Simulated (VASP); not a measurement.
# Hf6SiO16 (a cell with a defect) in VASP: a series of runs

The runs below take Hf6SiO16 (a cell with a defect) through single point, with PBE.

All numbers are computed with VASP 6.6.1; they aren't measurements. Logs are shortened: lines on timing, memory, paths and dates and some standing lists are left out, and cuts for length are marked.

### 1 The cell of the first run

The cell holds a defect, 23 atoms: a = 7.471 Å, b = 6.784 Å, c = 7.336 Å, α = 63.75°, β = 65.72°, γ = 61.72°.

### 2 Single point, PBE

INCAR reads:

```
SYSTEM = Hf6SiO16
PREC = Accurate
ENCUT = 520
EDIFF = 1E-6
ISMEAR = -1
SIGMA = 0.01
LREAL = .False.
LASPH = .True.
NELM = 120
ALGO = Normal
ISIF = 2
LWAVE = .False.
LCHARG = .False.
GGA = PE
NBANDS = 97
NELECT = 164.0
GGA_COMPAT = .False.
```

KPOINTS reads:

```
Automatic mesh
0
Gamma
  1 1 1
  0.25 0.25 0.25
```

POSCAR reads:

```
Hf6SiO16
1.0
   -0.8929106200      5.2124939800      5.2775973300
    4.2687115500      0.0000000000      5.2725637200
    5.1616221700      5.2124939800     -0.0050336100
Hf Si O
6 1 16
Direct
    0.4396380401      0.2740764676      0.0305860881
    0.9167870779      0.7845096419      0.5240103189
    0.0075520006      0.7869469700      0.9476502191
    0.0969094445      0.2331481874      0.4928983383
    0.5445110099      0.7436980912      0.9766783591
    0.9741129920      0.2368475925      0.0626045718
    0.6414429112      0.4367971040      0.4868858022
    0.0850589309      0.8784783493      0.6195544430
    0.6606151438      0.3587664804      0.0477223529
    0.0890629680      0.4230445860      0.1444752071
    0.6153570642      0.8865342428      0.6691206179
    0.3241431786      0.6607975596      0.9516490633
    0.8313443448      0.2012242427      0.4035837649
    0.3875581914      0.1138430249      0.3395335066
    0.9006075087      0.5878686696      0.8739506688
    0.2914757061      0.0399591142      0.0486437677
    0.7965147725      0.5170053376      0.5224013782
    0.0500872716      0.1249174193      0.8144920116
    0.5481687957      0.6218469366      0.2909710650
    0.1557024204      0.4879005695      0.4955830154
    0.6934406493      0.9742012908      0.9711686257
    0.4748880195      0.3724621123      0.7037157020
    0.9382857001      0.8988308307      0.2103030238
```

Potentials or basis: VASP PAW PBE potentials, release 64 (Hf_pv, Si, O).

Command:

```bash
> cat potpaw_PBE.64/Hf_pv/POTCAR potpaw_PBE.64/Si/POTCAR potpaw_PBE.64/O/POTCAR > POTCAR
> mpirun -np 1 vasp_std > vasp.out
```

OUTCAR:

```text
SYSTEM = Hf6SiO16
   PREC = Accurate
   ENCUT = 520
   EDIFF = 1E-6
   ISMEAR = -1
   LREAL = .False.
   LASPH = .True.
   NELM = 120
   ISIF = 2
   GGA = PE
   NELECT = 164.0

 ion  position               nearest neighbor table
   1  0.440  0.274  0.031-  14 1.99   9 2.05  21 2.09  22 2.12  12 2.21  10 2.24  16 2.26   4 3.29
                             5 3.45   3 3.46   5 3.47   7 3.48   6 3.51
   2  0.917  0.785  0.524-  11 1.97  20 1.98  23 2.04   8 2.09  15 2.29  17 2.38  13 2.39   5 3.34
                             4 3.40   3 3.45   6 3.45   4 3.76
   3  0.008  0.787  0.948-  21 2.05   8 2.09  12 2.11  23 2.16  10 2.17  18 2.18  15 2.19   6 3.39
                             4 3.45   2 3.45   1 3.46   5 3.52   6 3.55
   4  0.097  0.233  0.493-  14 1.94  20 1.98  18 2.06  17 2.16   8 2.19  10 2.31  13 2.45   7 3.02
                             1 3.29   2 3.40   3 3.45   6 3.62   2 3.76
   5  0.545  0.744  0.977-  11 1.97  12 2.07  19 2.08  16 2.10   9 2.21  15 2.27  21 2.29   2 3.34
                             6 3.44   1 3.45   1 3.47   3 3.52
   6  0.974  0.237  0.063-  18 2.04  16 2.08  15 2.09   9 2.12  23 2.16  10 2.19  13 2.23   3 3.39
                             5 3.44   7 3.45   2 3.45   1 3.51   3 3.55   4 3.62
   7  0.641  0.437  0.487-  19 1.59  22 1.59  17 1.64  13 1.72   4 3.02   6 3.45   1 3.48
   8  0.085  0.878  0.620-   2 2.09   3 2.09   4 2.19
   9  0.661  0.359  0.048-   1 2.05   6 2.12   5 2.21
  10  0.089  0.423  0.144-   3 2.17   6 2.19   1 2.24   4 2.31
  11  0.615  0.887  0.669-   5 1.97   2 1.97
  12  0.324  0.661  0.952-   5 2.07   3 2.11   1 2.21
  13  0.831  0.201  0.404-   7 1.72   6 2.23   2 2.39   4 2.45
  14  0.388  0.114  0.340-   4 1.94   1 1.99
  15  0.901  0.588  0.874-   6 2.09   3 2.19   5 2.27   2 2.29
  16  0.291  0.040  0.049-   6 2.08   5 2.10   1 2.26
  17  0.797  0.517  0.522-   7 1.64   4 2.16   2 2.38
  18  0.050  0.125  0.814-   6 2.04   4 2.06   3 2.18
  19  0.548  0.622  0.291-   7 1.59   5 2.08
  20  0.156  0.488  0.496-   4 1.98   2 1.98
  21  0.693  0.974  0.971-   3 2.05   1 2.09   5 2.29
  22  0.475  0.372  0.704-   7 1.59   1 2.12
  23  0.938  0.899  0.210-   2 2.04   6 2.16   3 2.16

  LATTYP: Found a base centered monoclinic cell.
 ALAT       =    10.3232492488
 B/A-ratio  =     1.0098552993
 C/A-ratio  =     0.6571515129
 COS(beta)  =    -0.6284796796

  Lattice vectors:

 A1 = (  -5.1616221700,   5.2124939800,   0.0050336100)
 A2 = (  -5.1616221700,  -5.2124939800,   0.0050336100)
 A3 = (   4.2687115500,   0.0000000000,   5.2725637200)

Analysis of symmetry for initial positions (statically):
=====================================================================
 Subroutine PRICEL returns:
 Original cell was already a primitive cell.

 Routine SETGRP: Setting up the symmetry group for a
 base centered monoclinic supercell.

 Subroutine GETGRP returns: Found  1 space group operations
 (whereof  1 operations were pure point group operations)
 out of a pool of  4 trial point group operations.

The static configuration has the point symmetry C_1 .

Analysis of symmetry for dynamics (positions and initial velocities):
=====================================================================
 Subroutine PRICEL returns:
 Original cell was already a primitive cell.

 Routine SETGRP: Setting up the symmetry group for a
 base centered monoclinic supercell.

 Subroutine GETGRP returns: Found  1 space group operations
 (whereof  1 operations were pure point group operations)
 out of a pool of  4 trial point group operations.

The dynamic configuration has the point symmetry C_1 .

 Subroutine INISYM returns: Found  1 space group operations
 (whereof  1 operations are pure point group operations),
 and found     1 'primitive' translations

----------------------------------------------------------------------------------------

                                     Primitive cell

  volume of cell :     283.9399

  direct lattice vectors                    reciprocal lattice vectors
    -0.892910620  5.212493980  5.277597330    -0.096792351  0.095923372  0.078363895
     4.268711550  0.000000000  5.272563720     0.096977163 -0.095923372  0.111147536
     5.161622170  5.212493980 -0.005033610     0.096792351  0.095923372 -0.078363895

  length of vectors
     7.471306207  6.783938862  7.335697803     0.157197177  0.175953511  0.157197177

  position of ions in fractional coordinates (direct lattice)
     0.439638040  0.274076468  0.030586088
     0.916787078  0.784509642  0.524010319
     0.007552001  0.786946970  0.947650219
     0.096909444  0.233148187  0.492898338
     0.544511010  0.743698091  0.976678359
     0.974112992  0.236847592  0.062604572
[... 15 lines left out ...]
     0.474888019  0.372462112  0.703715702
     0.938285700  0.898830831  0.210303024

  ion indices of the primitive-cell ions
   primitive index   ion index
                 1           1
                 2           2
[... 52 lines left out ...]
   LSORBIT =      F    spin-orbit coupling
   LASPH  =      T    aspherical Exc in radial PAW
   ENCUT  =  520.0 eV  38.22 Ry    6.18 a.u.  13.89 12.61 13.64*2*pi/ulx,y,z
   NELM   =    120;   NELMIN=  2; NELMDL= -5     # of ELM steps
   EDIFF  = 0.1E-05   stopping-criterion for ELM
   LREAL  =      F    real-space projection
   EDIFFG = 0.1E-04   stopping-criterion for IOM
   NSW    =      0    number of steps for IOM
   IBRION =     -1    ionic relax: 0-MD 1-quasi-New 2-CG
   NFREE  =      0    steps in history (QN), initial steepest desc. (CG)
   ISIF   =      2    stress and relaxation
   ISYM   =      2    0-nonsym 1-usesym 2-fastsym
   POTIM  = 0.5000    time-step for ionic-motion
   TEBEG  =    0.0;   TEEND  =   0.0 temperature during run
   PSTRESS=    0.0 pullay stress
   NELECT =     164.0000    total number of electrons
   NUPDOWN=      -1.0000    fix difference up-down
   EMIN   =  10.00;   EMAX   =-10.00  energy-range for DOS
   EFERMI =   0.00;   METHOD = LEGACY
   ISMEAR =    -1;   SIGMA  =   0.01  broadening in eV -4-tet -1-fermi 0-gaus
   EFERMI_NEDOS =   21; number of points for ismear=-14 and -15
   IALGO  =     38    algorithm
   IMIX   =      4    mixing-type and parameters
     AMIX     =   0.40;   BMIX     =  1.00
     AMIX_MAG =   1.60;   BMIX_MAG =  1.00
  volume/ion in A,a.u.               =      12.35        83.31
  Fermi-wavevector in a.u.,A,eV,Ry     =   1.363371  2.576397 25.290237  1.858780
  Thomas-Fermi vector in A             =   2.489780
   LORBIT       =      0    0 simple, 1 ext, 2 COOP (PROOUT), +10 PAW based schemes
   GGA     = PE    functional components
   LHFCALC =     F    Hartree Fock is set to
   AEXX    =    0.0000 exact exchange contribution
   IVDW    =     0    specifies the selected vdW correction
   LEPSILON=     F    determine dielectric tensor
   LRPA    =     F    only Hartree local field effects (RPA)
 non-spin polarized calculation
  energy-cutoff  :      520.00
  volume of cell :      283.94
 maximum number of plane-waves:      7636
 NGX is ok and might be reduce to    56
   NGX = 27   NGY = 25   NGZ = 27

 number of electron     164.0000007 magnetization

 Free energy of the ion-electron system (eV)
  ---------------------------------------------------
  ext. energy  EPLUGINS =         0.00000000
  ---------------------------------------------------
  free energy    TOTEN  =      -202.25878337 eV

  energy without entropy =     -202.25878337  energy(sigma->0) =     -202.25878337

 E-fermi :   2.4922     XC(G=0): -10.8036

 val. band max:        2.1642150326   @ k =   0.2500   0.2500   0.2500
 cond. band min:       6.4138820968   @ k =  -0.0000  -0.2500  -0.0000
 fundamental gap:      4.2496670642
 Fermi energy:         2.4922349627

 k-point     1 :       0.2500    0.2500    0.2500
  band No.  band energies     occupation
      1     -27.7431      2.00000
      2     -27.6764      2.00000
      3     -27.5972      2.00000
      4     -27.5617      2.00000
      5     -27.5265      2.00000
      6     -27.4366      2.00000
[... 86 lines left out ...]
     93       8.2978      0.00000
     94       8.4778      0.00000

 k-point     2 :      -0.0000   -0.2500   -0.0000
  band No.  band energies     occupation
      1     -27.7397      2.00000
      2     -27.6755      2.00000
      3     -27.5980      2.00000
      4     -27.5625      2.00000
      5     -27.5281      2.00000
      6     -27.4436      2.00000
[... 86 lines left out ...]
     93       8.3064      0.00000
     94       8.4842      0.00000
 [bands above 94 left out]

------------------------ aborting loop because EDIFF is reached ----------------------------------------

  FORCE on cell =-STRESS in cart. coord.  units (eV):
  Direction    XX          YY          ZZ          XY          YZ          ZX
  --------------------------------------------------------------------------------------
  -------------------------------------------------------------------------------------
  Total       31.4940029     37.1083405     33.6289362      0.0585159     -0.7659317     -3.2321812
  in kB      177.7100881    209.3899110    189.7568001      0.3301858     -4.3218953    -18.2381137
  external PRESSURE =     192.2855997 kB  Pullay stress =       0.0000000 kB

 VOLUME and BASIS-vectors are now :
 -----------------------------------------------------------------------------
  energy-cutoff  :      520.00
  volume of cell :      283.94
      direct lattice vectors                 reciprocal lattice vectors
    -0.892910620  5.212493980  5.277597330    -0.096792351  0.095923372  0.078363895
     4.268711550  0.000000000  5.272563720     0.096977163 -0.095923372  0.111147536
     5.161622170  5.212493980 -0.005033610     0.096792351  0.095923372 -0.078363895

 POSITION                                       TOTAL-FORCE (eV/Angst)
 -----------------------------------------------------------------------------------
      0.93527      2.45104      3.76516         0.001350      0.018521      0.052624
      5.23498      7.51015      8.97217        -0.027387      0.066311     -0.062080
      8.24392      4.97899      4.18431        -0.069916     -0.039693      0.119004
      3.45287      3.07437      1.73826         0.075388      0.029317      0.025584
      7.72968      7.92919      6.78999        -0.054636      0.056916     -0.061318
      0.46438      5.40388      6.38946         0.008054     -0.034976     -0.027091
[... 15 lines left out ...]
      4.79822      6.14346      4.46656         0.119218      0.169469     -0.085144
      4.08455      5.98701      9.68998         0.030919      0.080845      0.016642
 -----------------------------------------------------------------------------------
    total drift:                                0.000290      0.000314      0.000082

  FREE ENERGIE OF THE ION-ELECTRON SYSTEM (eV)
  ---------------------------------------------------
  free  energy   TOTEN  =      -202.2587833686 eV

  energy  without entropy=     -202.2587833686  energy(sigma->0) =     -202.25878337
```

It took 4.3 min on 1 thread of Intel Xeon (Emerald Rapids), shared host; peak memory 0.41 GiB.

What came out:

```
Free energy   : -202.2588 eV
Largest force : 0.232 eV/Å
```

Forces in eV/Å, atoms in the order of the input:
```
Hf   0.001  0.019  0.053
Hf  -0.027  0.066 -0.062
Hf  -0.070 -0.040  0.119
Hf   0.075  0.029  0.026
Hf  -0.055  0.057 -0.061
Hf   0.008 -0.035 -0.027
Si  -0.024  0.009  0.010
O    0.121 -0.052 -0.074
O   -0.114 -0.070  0.079
O   -0.089  0.010  0.088
O   -0.001  0.140  0.014
O    0.135  0.062 -0.096
O   -0.127  0.043  0.003
O    0.038 -0.127 -0.001
O    0.095 -0.014 -0.052
O    0.001 -0.017  0.040
O   -0.020  0.100  0.062
O   -0.051 -0.086 -0.059
O   -0.099 -0.187  0.095
O    0.019 -0.145 -0.037
O    0.032 -0.013 -0.051
O    0.119  0.169 -0.085
O    0.031  0.081  0.017
```

Levels at points of the mesh, in eV from the Fermi level:
| k point | band 79 | band 80 | band 81 | band 82 | band 83 | band 84 | band 85 | band 86 |
| --- | --- | --- | --- | --- | --- | --- | --- | --- |
| (0.25, 0.25, 0.25) | -0.66 | -0.58 | -0.41 | -0.33 | 4.06 | 4.31 | 4.51 | 4.80 |

Caveat: the k points lie up to 0.55 Å⁻¹ apart; the cell carries a net charge on a neutralising background, which shifts energy and pressure; the cell is charged against a uniform background, so pressure and absolute levels hang on convention; spin-orbit coupling is left out, which moves the levels of the heavy elements.

### 3 Single point, PBE

INCAR reads:

```
PREC = Accurate
ENCUT = 520
EDIFF = 1E-6
ISMEAR = -1
SIGMA = 0.01
LREAL = F
LASPH = T
NELM = 120
ALGO = Normal
ISIF = 2
LWAVE = F
LCHARG = F
GGA = PE
NELECT = 164.0
NBANDS = 97
GGA_COMPAT = F
```

KPOINTS is that of step 2.

POSCAR reads:

```
Hf6SiO16
1.0
   -0.8929106200      5.2124939800      5.2775973300
    4.2687115500      0.0000000000      5.2725637200
    5.1616221700      5.2124939800     -0.0050336100
Hf Si O
6 1 16
Direct
    0.4547068754      0.2483682737      0.0348340257
    0.8974472839      0.8062770560      0.4983586447
    0.0311899317      0.7691836207      0.9264827331
    0.0682898162      0.2283240223      0.4803924482
    0.5561913229      0.6949500008      1.0266989465
    1.0032561427      0.2221759914      0.0381459234
    0.4491057255      0.3397113996      0.5227219676
    0.0856922464      0.8576071847      0.6120257776
    0.6813592243      0.3135982387      0.0606560212
    0.1066829396      0.4250254976      0.1149505058
    0.5918646025      1.0498250333      0.5732325704
    0.3621310811      0.6459654017      0.9380480704
    0.9116468366      0.1612685759      0.3503952924
    0.3689932494      0.0930683917      0.3376926507
    0.8806756043      0.5890979544      0.8589699540
    0.3123403609      0.0039585996      0.0478033644
    0.8305964267      0.5391815281      0.5239674398
    0.0652122354      0.1057102960      0.7929082760
    0.5475538580      0.5386948815      0.3295581382
    0.2185528597      0.4437979019      0.4751471261
    0.7014188280      0.9430080032      0.9748309737
    0.4009135870      0.3814923434      0.7400584741
    0.9700112979      0.8705502593      0.1866948822
```

Potentials or basis: VASP PAW PBE potentials, release 64 (Hf_pv, Si, O).

Command:

```bash
> cat potpaw_PBE.64/Hf_pv/POTCAR potpaw_PBE.64/Si/POTCAR potpaw_PBE.64/O/POTCAR > POTCAR
> mpirun -np 1 vasp_std > vasp.out
```

It took 2.2 min on 1 thread of Intel Xeon 8481C, shared host; peak memory 0.42 GiB.

The run converged. Its results:

```
Free energy   : -201.0755 eV
Largest force : 0.311 eV/Å
```

Forces in eV/Å, atoms in the order of the input:
```
Hf   0.013 -0.104 -0.001
Hf  -0.094  0.089  0.048
Hf   0.072  0.040  0.069
Hf   0.048 -0.031  0.024
Hf   0.001  0.025 -0.038
Hf   0.036  0.078 -0.194
Si   0.049  0.020  0.053
O    0.088 -0.049 -0.088
O   -0.126 -0.097  0.039
O   -0.146  0.003  0.038
O   -0.218  0.051 -0.015
O    0.136  0.069 -0.073
O   -0.159  0.068  0.106
O    0.011 -0.142  0.027
O    0.079  0.035 -0.060
O    0.050 -0.003  0.084
O   -0.010  0.123  0.050
O    0.052 -0.119  0.007
O   -0.137 -0.184  0.082
O    0.055 -0.118 -0.147
O    0.000 -0.040 -0.032
O    0.146  0.274 -0.011
O    0.054  0.014  0.032
```

Levels at points of the mesh, in eV from the Fermi level:
```tsv
k point	band 80	band 81	band 82	band 83	band 84	band 85
(0.25, 0.25, 0.25)	-0.49	-0.40	-0.26	3.90	4.38	4.48
```

Caveat: the k points lie up to 0.55 Å⁻¹ apart; the cell carries a net charge on a neutralising background, which shifts energy and pressure; the cell is charged against a uniform background, so pressure and absolute levels hang on convention; spin-orbit coupling is left out, which moves the levels of the heavy elements.

### 4 Single point, PBE

INCAR reads:

```
SYSTEM = Hf6SiO16
PREC = Accurate
ENCUT = 520
EDIFF = 1E-6
ISMEAR = -1
SIGMA = 0.01
LREAL = .FALSE.
LASPH = .TRUE.
NELM = 120
ALGO = Normal
ISIF = 2
LWAVE = .FALSE.
LCHARG = .FALSE.
GGA = PE
NELECT = 164.0
NBANDS = 97
GGA_COMPAT = .FALSE.
```

KPOINTS is that of step 3.

POSCAR reads:

```
Hf6SiO16
1.0
   -0.8929106200      5.2124939800      5.2775973300
    4.2687115500      0.0000000000      5.2725637200
    5.1616221700      5.2124939800     -0.0050336100
Hf Si O
6 1 16
Direct
    0.4547068619      0.2483682406      0.0348339641
    0.8974473118      0.8062769991      0.4983586412
    0.0311899803      0.7691836045      0.9264826965
    0.0682898318      0.2283240309      0.4803923566
    0.5561913206      0.6949499826      1.0266989060
    1.0032562222      0.2221759339      0.0381459007
    0.4491057661      0.3397113885      0.5227219144
    0.0856923325      0.8576071895      0.6120257747
    0.6813592324      0.3135982926      0.0606560559
    0.1066829122      0.4250254752      0.1149505969
    0.5918646421      1.0498250487      0.5732325862
    0.3621311112      0.6459654039      0.9380480128
    0.9116468434      0.1612686088      0.3503953514
    0.3689932500      0.0930683671      0.3376926097
    0.8806755619      0.5890980553      0.8589699073
    0.3123403850      0.0039586280      0.0478032555
    0.8305964636      0.5391815424      0.5239674174
    0.0652122138      0.1057102682      0.7929083697
    0.5475538165      0.5386949068      0.3295581734
    0.2185529423      0.4437978371      0.4751470975
    0.7014189374      0.9430079362      0.9748309543
    0.4009135403      0.3814923108      0.7400585058
    0.9700112570      0.8705502114      0.1866948558
```

Command:

```bash
> cat potpaw_PBE.64/Hf_pv/POTCAR potpaw_PBE.64/Si/POTCAR potpaw_PBE.64/O/POTCAR > POTCAR
> mpirun -np 1 vasp_std > vasp.out
```

Run time: 1.8 min. Hardware: 1 thread of Intel Xeon (Emerald Rapids), shared host; peak memory 0.42 GiB.

Results (log left out):

* Free energy: -201.0755 eV
* Largest force: 0.311 eV/Å

Forces on the atoms (eV/Å):
```
Hf   0.013 -0.104 -0.001
Hf  -0.094  0.089  0.049
Hf   0.072  0.040  0.069
Hf   0.048 -0.031  0.024
Hf   0.001  0.025 -0.038
Hf   0.036  0.078 -0.194
Si   0.049  0.020  0.053
O    0.088 -0.049 -0.088
O   -0.126 -0.098  0.039
O   -0.146  0.003  0.038
O   -0.218  0.051 -0.015
O    0.136  0.069 -0.073
O   -0.159  0.068  0.106
O    0.011 -0.142  0.027
O    0.079  0.035 -0.060
O    0.051 -0.003  0.084
O   -0.010  0.123  0.050
O    0.052 -0.119  0.007
O   -0.137 -0.184  0.082
O    0.055 -0.118 -0.147
O    0.001 -0.040 -0.032
O    0.146  0.274 -0.011
O    0.054  0.014  0.032
```

Levels at points of the mesh, in eV from the Fermi level:
| k point | band 78 | band 79 | band 80 | band 81 | band 82 | band 83 | band 84 | band 85 | band 86 | band 87 |
| --- | --- | --- | --- | --- | --- | --- | --- | --- | --- | --- |
| (0.25, 0.25, 0.25) | -0.69 | -0.64 | -0.49 | -0.40 | -0.26 | 3.90 | 4.38 | 4.48 | 4.76 | 4.84 |

Caveat: the k points lie up to 0.55 Å⁻¹ apart; the cell carries a net charge on a neutralising background, which shifts energy and pressure; the cell is charged against a uniform background, so pressure and absolute levels hang on convention; spin-orbit coupling is left out, which moves the levels of the heavy elements.
